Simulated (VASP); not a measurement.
# TaN (Fm-3m) in VASP: single point with PBE

Aim: the single point of TaN with PBE.

All numbers are computed with VASP 6.6.1; they aren't measurements. Logs are shortened: lines on timing, memory, paths and dates and some standing lists are left out, and cuts for length are marked.

## Step 1: The cell of the first run

It takes space group Fm-3m (No. 225, cubic). The conventional cell has a = 4.358 Å, b = 4.358 Å, c = 4.358 Å, α = 90.00°, β = 90.00°, γ = 90.00°. Within 2.9 Å of Ta (site symmetry m-3m) lie 6 N at 2.18 Å. N (site symmetry m-3m) has 6 Ta at 2.18 Å within 2.9 Å.

## Step 2: Single point, PBE

Input file INCAR:

```
PREC     = Accurate       # precision mode
ENCUT    = 600            # plane-wave cutoff, eV
EDIFF    = 1E-6           # SCF threshold, eV
ISMEAR   = -1             # smearing method
SIGMA    = 0.05           # smearing width, eV
LREAL    = False          # projectors in reciprocal space
LASPH    = True           # aspherical terms in the spheres
NELM     = 120            # most SCF steps
ALGO     = Normal         # electronic algorithm
ISIF     = 2              # what is computed and relaxed
LWAVE    = False          # write WAVECAR
LCHARG   = True           # write CHGCAR
GGA      = PE             # functional
LELF     = True           # ELF
LVHAR    = True         
NBANDS   = 15             # bands
GGA_COMPAT= False
```

Input file KPOINTS:

```
regular mesh
0
Gamma
  11 11 11
```

Input file POSCAR:

```
TaN
1.0
    0.0000000000      2.1790000000      2.1790000000
    2.1790000000      0.0000000000      2.1790000000
    2.1790000000      2.1790000000      0.0000000000
Ta N
1 1
Direct
    0.5000000000      0.5000000000      0.5000000000
    0.0000000000      0.0000000000      0.0000000000
```

Potentials or basis: VASP PAW PBE potentials, release 64 (Ta_pv, N).

Launch:

```bash
> cat potpaw_PBE.64/Ta_pv/POTCAR potpaw_PBE.64/N/POTCAR > POTCAR
> mpirun -np 1 vasp_std > vasp.out
```

OUTCAR:

```text
PREC = Accurate
   ENCUT = 600
   EDIFF = 1E-6
   ISMEAR = -1
   LREAL = False
   LASPH = True
   NELM = 120
   ISIF = 2
   GGA = PE

 ion  position               nearest neighbor table
   1  0.500  0.500  0.500-   2 2.18   2 2.18   2 2.18   2 2.18   2 2.18   2 2.18
   2  0.000  0.000  0.000-   1 2.18   1 2.18   1 2.18   1 2.18   1 2.18   1 2.18

  LATTYP: Found a face centered cubic cell.
 ALAT       =     4.3580000000

  Lattice vectors:

 A1 = (   0.0000000000,   2.1790000000,   2.1790000000)
 A2 = (   2.1790000000,   0.0000000000,   2.1790000000)
 A3 = (   2.1790000000,   2.1790000000,   0.0000000000)

Analysis of symmetry for initial positions (statically):
=====================================================================
 Subroutine PRICEL returns:
 Original cell was already a primitive cell.

 Routine SETGRP: Setting up the symmetry group for a
 face centered cubic supercell.

 Subroutine GETGRP returns: Found 48 space group operations
 (whereof 48 operations were pure point group operations)
 out of a pool of 48 trial point group operations.

The static configuration has the point symmetry O_h .

Analysis of symmetry for dynamics (positions and initial velocities):
=====================================================================
 Subroutine PRICEL returns:
 Original cell was already a primitive cell.

 Routine SETGRP: Setting up the symmetry group for a
 face centered cubic supercell.

 Subroutine GETGRP returns: Found 48 space group operations
 (whereof 48 operations were pure point group operations)
 out of a pool of 48 trial point group operations.

The dynamic configuration has the point symmetry O_h .

 Subroutine INISYM returns: Found 48 space group operations
 (whereof 48 operations are pure point group operations),
 and found     1 'primitive' translations

----------------------------------------------------------------------------------------

                                     Primitive cell

  volume of cell :      20.6920

  direct lattice vectors                    reciprocal lattice vectors
     0.000000000  2.179000000  2.179000000    -0.229463056  0.229463056  0.229463056
     2.179000000  0.000000000  2.179000000     0.229463056 -0.229463056  0.229463056
     2.179000000  2.179000000  0.000000000     0.229463056  0.229463056 -0.229463056

  length of vectors
     3.081571352  3.081571352  3.081571352     0.397441672  0.397441672  0.397441672

  position of ions in fractional coordinates (direct lattice)
     0.500000000  0.500000000  0.500000000
     0.000000000  0.000000000  0.000000000

  ion indices of the primitive-cell ions
   primitive index   ion index
                 1           1
                 2           2

----------------------------------------------------------------------------------------

 KPOINTS: regular mesh

Automatic generation of k-mesh.
 Grid dimensions read from file:
 generate k-points for:   11   11   11

 Generating k-lattice:

  Cartesian coordinates                     Fractional coordinates (reciprocal lattice)
    -0.020860278  0.020860278  0.020860278     0.090909091  0.000000000  0.000000000
     0.020860278 -0.020860278  0.020860278     0.000000000  0.090909091  0.000000000
     0.020860278  0.020860278 -0.020860278     0.000000000  0.000000000  0.090909091

  Length of vectors
     0.036131061  0.036131061  0.036131061

  Shift w.r.t. Gamma in fractional coordinates (k-lattice)
     0.000000000  0.000000000  0.000000000

 Subroutine IBZKPT returns following result:
 ===========================================

 Found     56 irreducible k-points:

 Following reciprocal coordinates:
            Coordinates               Weight
  0.000000  0.000000  0.000000      1.000000
  0.090909  0.000000  0.000000      8.000000
  0.181818  0.000000  0.000000      8.000000
  0.272727  0.000000  0.000000      8.000000
  0.363636  0.000000  0.000000      8.000000
  0.454545  0.000000  0.000000      8.000000
[... 16 lines left out ...]
 -0.272727  0.181818  0.000000     24.000000
 -0.181818  0.181818  0.000000     12.000000
 [... further k-points ...]
   k-points           NKPTS =     56   k-points in BZ     NKDIM =     56   number of bands    NBANDS=     15
   number of dos      NEDOS =    301   number of ions     NIONS =      2
   total plane-waves  NPLWV =  21952
   dimension x,y,z NGX =    28 NGY =   28 NGZ =   28
   dimension x,y,z NGXF=    56 NGYF=   56 NGZF=   56
   ions per type =               1   1
   NGX,Y,Z   is equivalent  to a cutoff of  15.11, 15.11, 15.11 a.u.
   NGXF,Y,Z  is equivalent  to a cutoff of  30.21, 30.21, 30.21 a.u.
 SYSTEM =  unknown system
   PREC   = accura    normal or accurate (medium, high low for compatibility)
   ISTART =      0    job   : 0-new  1-cont  2-samecut
   ICHARG =      2    charge: 1-file 2-atom 10-const
   ISPIN  =      1    spin polarized calculation?
   LNONCOLLINEAR =      F non collinear calculations
   LSORBIT =      F    spin-orbit coupling
   LASPH  =      T    aspherical Exc in radial PAW
   ENCUT  =  600.0 eV  44.10 Ry    6.64 a.u.   6.15  6.15  6.15*2*pi/ulx,y,z
   NELM   =    120;   NELMIN=  2; NELMDL= -5     # of ELM steps
   EDIFF  = 0.1E-05   stopping-criterion for ELM
   LREAL  =      F    real-space projection
   EDIFFG = 0.1E-04   stopping-criterion for IOM
   NSW    =      0    number of steps for IOM
   IBRION =     -1    ionic relax: 0-MD 1-quasi-New 2-CG
   NFREE  =      0    steps in history (QN), initial steepest desc. (CG)
   ISIF   =      2    stress and relaxation
   ISYM   =      2    0-nonsym 1-usesym 2-fastsym
   POTIM  = 0.5000    time-step for ionic-motion
   TEBEG  =    0.0;   TEEND  =   0.0 temperature during run
   PSTRESS=    0.0 pullay stress
   NELECT =      16.0000    total number of electrons
   NUPDOWN=      -1.0000    fix difference up-down
   EMIN   =  10.00;   EMAX   =-10.00  energy-range for DOS
   EFERMI =   0.00;   METHOD = LEGACY
   ISMEAR =    -1;   SIGMA  =   0.05  broadening in eV -4-tet -1-fermi 0-gaus
   EFERMI_NEDOS =   21; number of points for ismear=-14 and -15
   IALGO  =     38    algorithm
   IMIX   =      4    mixing-type and parameters
     AMIX     =   0.40;   BMIX     =  1.00
     AMIX_MAG =   1.60;   BMIX_MAG =  1.00
  volume/ion in A,a.u.               =      10.35        69.82
  Fermi-wavevector in a.u.,A,eV,Ry     =   1.502615  2.839530 30.719922  2.257851
  Thomas-Fermi vector in A             =   2.613832
   LORBIT       =      0    0 simple, 1 ext, 2 COOP (PROOUT), +10 PAW based schemes
   GGA     = PE    functional components
   LHFCALC =     F    Hartree Fock is set to
   AEXX    =    0.0000 exact exchange contribution
   IVDW    =     0    specifies the selected vdW correction
   LEPSILON=     F    determine dielectric tensor
   LRPA    =     F    only Hartree local field effects (RPA)
 non-spin polarized calculation
  energy-cutoff  :      600.00
  volume of cell :       20.69
 maximum number of plane-waves:       701
 NGX is ok and might be reduce to    28

 number of electron      16.0000001 magnetization

 Free energy of the ion-electron system (eV)
  ---------------------------------------------------
  ext. energy  EPLUGINS =         0.00000000
  ---------------------------------------------------
  free energy    TOTEN  =       -21.78282137 eV

  energy without entropy =      -21.77726724  energy(sigma->0) =      -21.78004431

 E-fermi :   9.8992     XC(G=0): -13.5896

 val. band max:        9.8087626340   @ k =  -0.3636   0.2727   0.0909
 cond. band min:       9.9294054599   @ k =   0.0000   0.0000   0.0000
 fundamental gap:      0.1206428260
 Fermi energy:         9.8992393383

 k-point     1 :       0.0000    0.0000    0.0000
  band No.  band energies     occupation
      1     -25.8654      2.00000
      2     -25.8654      2.00000
      3     -25.8654      2.00000
      4      -9.2319      2.00000
      5       5.9537      2.00000
      6       5.9537      2.00000
      7       5.9537      2.00000
      8       7.6763      2.00000
      9       7.6763      2.00000
     10       7.6763      2.00000
     11       9.9294      0.70717
     12       9.9294      0.70716
     13      11.6165      0.00000
     14      19.2740      0.00000
     15      22.2851      0.00000

 k-point     2 :       0.0909    0.0000    0.0000
  band No.  band energies     occupation
      1     -25.9467      2.00000
      2     -25.8726      2.00000
      3     -25.8726      2.00000
      4      -9.0216      2.00000
      5       4.9845      2.00000
      6       5.2884      2.00000
      7       5.2884      2.00000
      8       7.9920      2.00000
      9       7.9920      2.00000
     10       8.0765      2.00000
     11      10.7361      0.00000
     12      10.7361      0.00000
     13      12.2011      0.00000
     14      19.9083      0.00000
     15      22.2848      0.00000

 k-point     3 :       0.1818    0.0000    0.0000
  band No.  band energies     occupation
      1     -26.1588      2.00000
      2     -25.8919      2.00000
      3     -25.8919      2.00000
      4      -8.4399      2.00000
      5       3.3056      2.00000
      6       4.1652      2.00000
      7       4.1652      2.00000
      8       8.5856      2.00000
      9       8.7087      2.00000
     10       8.7087      2.00000
     11      12.4581      0.00000
     12      12.4581      0.00000
     13      13.4941      0.00000
     14      21.4782      0.00000
     15      22.2844      0.00000
[... 343 lines left out ...]
 k-point    23 :      -0.2727    0.1818    0.0000
  band No.  band energies     occupation
      1     -26.5439      2.00000
      2     -26.1388      2.00000
      3     -25.9364      2.00000
      4      -6.9394      2.00000
      5       0.6016      2.00000
      6       2.4633      2.00000
      7       3.1456      2.00000
      8      10.0021      0.22670
      9      10.0538      0.08688
     10      11.9375      0.00000
     11      13.0321      0.00000
     12      16.5577      0.00000
     13      17.3263      0.00000
     14      21.8760      0.00000
     15      22.3329      0.00000

 k-point    24 :      -0.1818    0.1818    0.0000
  band No.  band energies     occupation
      1     -26.3943      2.00000
      2     -26.0661      2.00000
      3     -25.9025      2.00000
      4      -7.5044      2.00000
      5       1.4145      2.00000
      6       2.8342      2.00000
      7       3.6551      2.00000
      8       9.1343      2.00000
      9       9.5285      1.99880
     10      11.3136      0.00000
     11      11.8632      0.00000
     12      15.6976      0.00000
     13      15.9874      0.00000
     14      22.2745      0.00000
     15      23.3895      0.00000

 [... further k-points ...]

------------------------ aborting loop because EDIFF is reached ----------------------------------------

  FORCE on cell =-STRESS in cart. coord.  units (eV):
  Direction    XX          YY          ZZ          XY          YZ          ZX
  --------------------------------------------------------------------------------------
  -------------------------------------------------------------------------------------
  Total        1.9981160      1.9981160      1.9981160     -0.0000000      0.0000000      0.0000000
  in kB      154.7139938    154.7139938    154.7139938     -0.0000000      0.0000000      0.0000000
  external PRESSURE =     154.7139938 kB  Pullay stress =       0.0000000 kB

 VOLUME and BASIS-vectors are now :
 -----------------------------------------------------------------------------
  energy-cutoff  :      600.00
  volume of cell :       20.69
      direct lattice vectors                 reciprocal lattice vectors
     0.000000000  2.179000000  2.179000000    -0.229463056  0.229463056  0.229463056
     2.179000000  0.000000000  2.179000000     0.229463056 -0.229463056  0.229463056
     2.179000000  2.179000000  0.000000000     0.229463056  0.229463056 -0.229463056

 POSITION                                       TOTAL-FORCE (eV/Angst)
 -----------------------------------------------------------------------------------
      2.17900      2.17900      2.17900         0.000000      0.000000     -0.000000
      0.00000      0.00000      0.00000         0.000000      0.000000      0.000000
 -----------------------------------------------------------------------------------
    total drift:                                0.000000      0.000000      0.000000

  FREE ENERGIE OF THE ION-ELECTRON SYSTEM (eV)
  ---------------------------------------------------
  free  energy   TOTEN  =       -21.7828213708 eV

  energy  without entropy=      -21.7772672406  energy(sigma->0) =      -21.78004431
```

Run time: 14 s. Hardware: 1 thread of Intel Xeon 8481C, shared host; peak memory 0.17 GiB.

What came out:

| Property | Result |
| --- | --- |
| Free energy | -21.7828 eV |
| Pressure | 15.5 GPa |
| Band gap on the k mesh | zero (bands 8 and 9 overlap by 3.93 eV) |

Levels at points of the mesh, in eV from the Fermi level:
| k point | band 4 | band 5 | band 6 | band 7 | band 8 | band 9 | band 10 | band 11 | band 12 | band 13 |
| --- | --- | --- | --- | --- | --- | --- | --- | --- | --- | --- |
| (0.00, 0.00, 0.00) | -19.13 | -3.95 | -3.95 | -3.95 | -2.22 | -2.22 | -2.22 | 0.03 | 0.03 | 1.72 |

Caveat: the cell stands under pressure; spin-orbit coupling is left out, which moves the levels of the heavy elements.

The gap in the log of VASP goes by the Fermi energy; the results here count the filled bands.